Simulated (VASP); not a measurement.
Set up this calculation in VASP 6.6.1, as the native input.

| Quantity | Value |
| --- | --- |
| Task | single point |
| Functional | r2SCAN |
| Dispersion | rVV10 |
| Potentials or basis | VASP PAW PBE potentials, release 64 (Hf_pv, Pb_d, O) |
| Cutoff | 660 eV |
| k mesh | 6 × 6 × 6 |
| Occupations | fermi-dirac, width 0.03 eV |
| Spin | no spin polarisation |
| Dipole correction | no |
| Further INCAR settings | ALGO = Normal; EDIFF = 1e-06; NBANDS = 40 |

HfPb2O4:

```xyz
7
Lattice="-3.0702 3.0702 3.1992 3.0702 -3.0702 3.1992 3.0702 3.0702 -3.1992" Properties=species:S:1:pos:R:3 pbc="T T T"
Hf    0.0000    0.0000    0.0000
Pb    0.0000    3.0702    1.5996
Pb    3.0702    0.0000    1.5996
O     1.4170    1.4170    0.0000
O     1.6532    1.6532    3.1992
O     1.6532   -1.6532    3.1992
O    -1.6532    1.6532    3.1992
```

These files were run (other wordings do the same):

POSCAR

```
HfPb2O4
1.0
   -3.0701851809      3.0701851809      3.1991625411
    3.0701851809     -3.0701851809      3.1991625411
    3.0701851809      3.0701851809     -3.1991625411
Hf Pb O
1 2 4
Direct
    0.0000000000      0.0000000000      0.0000000000
    0.7500000000      0.2500000000      0.5000000000
    0.2500000000      0.7500000000      0.5000000000
    0.2307681586      0.2307681586      0.4615363173
    0.7692318414      0.7692318414      0.5384636827
    0.2307681586      0.7692318414      0.0000000000
    0.7692318414      0.2307681586      0.0000000000
```

INCAR.step1

```
SYSTEM = HfPb2O4
PREC     = Accurate       ! precision mode
ENCUT    = 660            ! plane-wave cutoff, eV
ISMEAR   = -1             ! smearing method
SIGMA    = 0.03           ! smearing width, eV
LREAL    = .FALSE.        ! projectors in reciprocal space
LASPH    = .TRUE.         ! aspherical terms in the spheres
NELM     = 120            ! most SCF steps
NBANDS   = 40             ! bands
GGA      = PE             ! functional
ALGO     = Normal         ! electronic algorithm
EDIFF    = 1E-5           ! SCF threshold, eV
LWAVE    = .TRUE.         ! write WAVECAR
LCHARG   = .FALSE.        ! write CHGCAR
GGA_COMPAT= .FALSE.
```

INCAR.step2

```
SYSTEM = HfPb2O4
PREC     = Accurate       ! precision mode
ENCUT    = 660            ! plane-wave cutoff, eV
EDIFF    = 1E-6           ! SCF threshold, eV
ISMEAR   = -1             ! smearing method
SIGMA    = 0.03           ! smearing width, eV
LREAL    = .FALSE.        ! projectors in reciprocal space
LASPH    = .TRUE.         ! aspherical terms in the spheres
NELM     = 120            ! most SCF steps
ALGO     = Normal         ! electronic algorithm
ISIF     = 2              ! what is computed and relaxed
LWAVE    = .FALSE.        ! write WAVECAR
LCHARG   = .FALSE.        ! write CHGCAR
METAGGA  = R2SCAN         ! meta-GGA
LMIXTAU  = .TRUE.       
LUSE_VDW = .TRUE.       
IVDW_NL  = 2            
BPARAM   = 11.95        
CPARAM   = 0.0093       
NBANDS   = 40             ! bands
ISTART   = 1            
GGA_COMPAT= .FALSE.
```

KPOINTS

```
regular mesh
0
G
  6 6 6
  0 0 0
```

Potentials or basis: VASP PAW PBE potentials, release 64 (Hf_pv, Pb_d, O).

Run with:

```console
$ cat potpaw_PBE.64/Hf_pv/POTCAR potpaw_PBE.64/Pb_d/POTCAR potpaw_PBE.64/O/POTCAR > POTCAR
$ cp INCAR.step1 INCAR
$ mpirun -np 1 vasp_std > vasp.out
$ cp INCAR.step2 INCAR
$ mpirun -np 1 vasp_std > vasp.out
```

It gave:

| Item | Value |
| --- | --- |
| Pressure | -0.6 GPa |
| Largest force | 0.173 eV/Å |
| Band gap on the k mesh | 0.57 eV (least direct gap 0.81 eV) |

Caveat: the PAW data sets were made with another functional, which shifts forces and pressure a little; spin-orbit coupling is left out, which moves the levels of the heavy elements.

It took 35 min on 1 thread of Oxide Virtual Turin-like Processor (shared host), peak memory 0.84 GiB.
